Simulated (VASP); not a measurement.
# Rh (P6_3/mmc) in VASP: single point with PBEsol

Aim: the single point of Rh with PBEsol.

Program: VASP 6.6.1. These are calculated values, not measurements. Logs are shortened: lines on timing, memory, paths and dates and some standing lists are left out, and cuts for length are marked.

**1. The cell of the first run**

The structure is hexagonal, space group P6_3/mmc (No. 194). The conventional cell has a = 2.692 Å, b = 2.692 Å, c = 8.798 Å, α = 90.00°, β = 90.00°, γ = 120.00°. Within 3.5 Å of Rh (site symmetry -3m) lie 12 Rh at 2.69 Å. Within 3.5 Å of Rh (site symmetry -6m2) lie 12 Rh at 2.69 Å.

This isn't the form of Rh at room conditions, which is fcc.

**2. Single point, PBEsol**

File INCAR:

```
PREC = Accurate
ENCUT = 500
EDIFF = 1E-6
ISMEAR = 1
SIGMA = 0.1
LREAL = F
LASPH = T
NELM = 120
ALGO = Normal
ISIF = 2
LWAVE = F
LCHARG = T
GGA = PS
LELF = T
LVHAR = T
NBANDS = 38
GGA_COMPAT = F
```

File KPOINTS:

```
Automatic mesh
0
Gamma
  11 11 3
```

File POSCAR:

```
Rh
1.0
    2.6917450000      0.0000000000      0.0000000000
   -1.3458720000      2.3311190000      0.0000000000
    0.0000000000      0.0000000000      8.7980700000
Rh
4
Direct
    0.0000000000      0.0000000000      0.0000000000
    0.3333333333      0.6666666667      0.2500000000
    0.0000000000      0.0000000000      0.5000000000
    0.6666666667      0.3333333333      0.7500000000
```

Potentials or basis: VASP PAW PBE potentials, release 64 (Rh_pv).

On the command line:

```console
$ cat potpaw_PBE.64/Rh_pv/POTCAR > POTCAR
$ mpirun -np 1 vasp_std > vasp.out
```

OUTCAR:

```text
PREC = Accurate
   ENCUT = 500
   EDIFF = 1E-6
   ISMEAR = 1
   LREAL = F
   LASPH = T
   NELM = 120
   ISIF = 2
   GGA = PS

 ion  position               nearest neighbor table
   1  0.000  0.000  0.000-   2 2.69   4 2.69   4 2.69   2 2.69   4 2.69   2 2.69
   2  0.333  0.667  0.250-   1 2.69   3 2.69   1 2.69   3 2.69   1 2.69   3 2.69
   3  0.000  0.000  0.500-   2 2.69   4 2.69   4 2.69   2 2.69   4 2.69   2 2.69
   4  0.667  0.333  0.750-   1 2.69   3 2.69   1 2.69   3 2.69   1 2.69   3 2.69

  LATTYP: Found a hexagonal cell.
 ALAT       =     2.6917450000
 C/A-ratio  =     3.2685376958

  Lattice vectors:

 A1 = (   2.6917450000,   0.0000000000,   0.0000000000)
 A2 = (  -1.3458720000,   2.3311190000,   0.0000000000)
 A3 = (   0.0000000000,   0.0000000000,   8.7980700000)

Analysis of symmetry for initial positions (statically):
=====================================================================
 Subroutine PRICEL returns:
 Original cell was already a primitive cell.

 Routine SETGRP: Setting up the symmetry group for a
 hexagonal supercell.

 Subroutine GETGRP returns: Found 24 space group operations
 (whereof 12 operations were pure point group operations)
 out of a pool of 24 trial point group operations.

The static configuration has the point symmetry D_3d.
 The point group associated with its full space group is D_6h.

Analysis of symmetry for dynamics (positions and initial velocities):
=====================================================================
 Subroutine PRICEL returns:
 Original cell was already a primitive cell.

 Routine SETGRP: Setting up the symmetry group for a
 hexagonal supercell.

 Subroutine GETGRP returns: Found 24 space group operations
 (whereof 12 operations were pure point group operations)
 out of a pool of 24 trial point group operations.

The dynamic configuration has the point symmetry D_3d.
 The point group associated with its full space group is D_6h.

 Subroutine INISYM returns: Found 24 space group operations
 (whereof 12 operations are pure point group operations),
 and found     1 'primitive' translations

----------------------------------------------------------------------------------------

                                     Primitive cell

[... 91 lines left out ...]
   LASPH  =      T    aspherical Exc in radial PAW
   ENCUT  =  500.0 eV  36.75 Ry    6.06 a.u.   4.91  4.91 16.04*2*pi/ulx,y,z
   NELM   =    120;   NELMIN=  2; NELMDL= -5     # of ELM steps
   EDIFF  = 0.1E-05   stopping-criterion for ELM
   LREAL  =      F    real-space projection
   EDIFFG = 0.1E-04   stopping-criterion for IOM
   NSW    =      0    number of steps for IOM
   IBRION =     -1    ionic relax: 0-MD 1-quasi-New 2-CG
   NFREE  =      0    steps in history (QN), initial steepest desc. (CG)
   ISIF   =      2    stress and relaxation
   ISYM   =      2    0-nonsym 1-usesym 2-fastsym
   POTIM  = 0.5000    time-step for ionic-motion
   TEBEG  =    0.0;   TEEND  =   0.0 temperature during run
   PSTRESS=    0.0 pullay stress
   NELECT =      60.0000    total number of electrons
   NUPDOWN=      -1.0000    fix difference up-down
   EMIN   =  10.00;   EMAX   =-10.00  energy-range for DOS
   EFERMI =   0.00;   METHOD = LEGACY
   ISMEAR =     1;   SIGMA  =   0.10  broadening in eV -4-tet -1-fermi 0-gaus
   EFERMI_NEDOS =   21; number of points for ismear=-14 and -15
   IALGO  =     38    algorithm
   IMIX   =      4    mixing-type and parameters
     AMIX     =   0.40;   BMIX     =  1.00
     AMIX_MAG =   1.60;   BMIX_MAG =  1.00
  volume/ion in A,a.u.               =      13.80        93.14
  Fermi-wavevector in a.u.,A,eV,Ry     =   1.683178  3.180745 38.546495  2.833087
  Thomas-Fermi vector in A             =   2.766425
   LORBIT       =      0    0 simple, 1 ext, 2 COOP (PROOUT), +10 PAW based schemes
   GGA     = PS    functional components
   LHFCALC =     F    Hartree Fock is set to
   AEXX    =    0.0000 exact exchange contribution
   IVDW    =     0    specifies the selected vdW correction
   LEPSILON=     F    determine dielectric tensor
   LRPA    =     F    only Hartree local field effects (RPA)
 non-spin polarized calculation
 Methfessel and Paxton  Order N= 1 SIGMA  =   0.10
  energy-cutoff  :      500.00
  volume of cell :       55.21
 maximum number of plane-waves:      1424
 NGX is ok and might be reduce to    20

 number of electron      60.0000011 magnetization

 Free energy of the ion-electron system (eV)
  ---------------------------------------------------
  ext. energy  EPLUGINS =         0.00000000
  ---------------------------------------------------
  free energy    TOTEN  =       -32.44185751 eV

  energy without entropy =      -32.43594468  energy(sigma->0) =      -32.43988656

 E-fermi :  11.6963     XC(G=0): -14.1928

 val. band max:       11.6954320991   @ k =   0.2727   0.0909   0.0000
 cond. band min:      11.7017343306   @ k =   0.3636  -0.0000   0.3333
 fundamental gap:      0.0063022315
 Fermi energy:        11.6962978439

 k-point     1 :       0.0000    0.0000    0.0000
  band No.  band energies     occupation
      1     -35.3689      2.00000
      2     -35.0141      2.00000
      3     -35.0117      2.00000
      4     -34.7304      2.00000
      5     -34.7304      2.00000
      6     -34.6830      2.00000
[... 973 lines left out ...]
     37      21.9246      0.00000
     38      24.7938      0.00000

 [... further k-points ...]

------------------------ aborting loop because EDIFF is reached ----------------------------------------

  FORCE on cell =-STRESS in cart. coord.  units (eV):
  Direction    XX          YY          ZZ          XY          YZ          ZX
  --------------------------------------------------------------------------------------
  -------------------------------------------------------------------------------------
  Total       -1.7454650     -1.7454642     -2.3495854     -0.0000004      0.0000000      0.0000000
  in kB      -50.6565912    -50.6565673    -68.1892714     -0.0000109      0.0000000      0.0000000
  external PRESSURE =     -56.5008100 kB  Pullay stress =       0.0000000 kB

 VOLUME and BASIS-vectors are now :
 -----------------------------------------------------------------------------
  energy-cutoff  :      500.00
  volume of cell :       55.21
      direct lattice vectors                 reciprocal lattice vectors
     2.691745000  0.000000000  0.000000000     0.371506216  0.214489185  0.000000000
    -1.345872000  2.331119000  0.000000000     0.000000000  0.428978529  0.000000000
     0.000000000  0.000000000  8.798070000     0.000000000  0.000000000  0.113661292

 POSITION                                       TOTAL-FORCE (eV/Angst)
 -----------------------------------------------------------------------------------
      0.00000      0.00000      0.00000         0.000000      0.000000     -0.000000
      0.00000      1.55408      2.19952        -0.000000     -0.000000      0.000000
      0.00000      0.00000      4.39903         0.000000      0.000000     -0.000000
      1.34587      0.77704      6.59855         0.000000      0.000000     -0.000000
 -----------------------------------------------------------------------------------
    total drift:                                0.000000     -0.000000      0.000000

  FREE ENERGIE OF THE ION-ELECTRON SYSTEM (eV)
  ---------------------------------------------------
  free  energy   TOTEN  =       -32.4418575062 eV

  energy  without entropy=      -32.4359446818  energy(sigma->0) =      -32.43988656
```

OSZICAR:

```text
N       E                     dE             d eps       ncg     rms          rms(c)
DAV:   1     0.752069662214E+03    0.75207E+03   -0.35889E+04  2456   0.177E+03
DAV:   2    -0.100896710361E+02   -0.76216E+03   -0.73968E+03  2540   0.562E+02
DAV:   3    -0.347065287905E+02   -0.24617E+02   -0.23978E+02  2672   0.110E+02
DAV:   4    -0.349468036141E+02   -0.24027E+00   -0.24005E+00  2712   0.110E+01
DAV:   5    -0.349509096766E+02   -0.41061E-02   -0.41059E-02  2708   0.146E+00    0.219E+01
DAV:   6    -0.325388520516E+02    0.24121E+01   -0.74742E+00  2630   0.206E+01    0.675E+00
DAV:   7    -0.324762268077E+02    0.62625E-01   -0.28296E-01  2714   0.432E+00    0.317E+00
DAV:   8    -0.325216284321E+02   -0.45402E-01   -0.72409E-01  2588   0.740E+00    0.329E+00
DAV:   9    -0.324424343459E+02    0.79194E-01   -0.28915E-01  2588   0.426E+00    0.594E-01
DAV:  10    -0.324418898184E+02    0.54453E-03   -0.40200E-03  2636   0.478E-01    0.638E-02
DAV:  11    -0.324418595138E+02    0.30305E-04   -0.12014E-04  2734   0.911E-02    0.252E-02
DAV:  12    -0.324418590278E+02    0.48605E-06   -0.21988E-05  2696   0.530E-02    0.609E-03
DAV:  13    -0.324418578845E+02    0.11433E-05   -0.86673E-07  1450   0.110E-02    0.288E-03
DAV:  14    -0.324418575062E+02    0.37836E-06   -0.22526E-07  1378   0.389E-03
   1 F= -.32441858E+02 E0= -.32439887E+02  d E =-.591282E-02
```

It took 46 s on 1 thread of Intel Xeon 8481C, shared host; peak memory 0.19 GiB.

Results:

```yaml
Free_energy: -32.4419 eV
Pressure: -5.7 GPa
Band_gap_on_the_k_mesh: zero (bands 30 and 31 overlap by 1.64 eV)
```

Caveat: the cell stands under tension; the PAW data sets were made with another functional, which shifts forces and pressure a little.
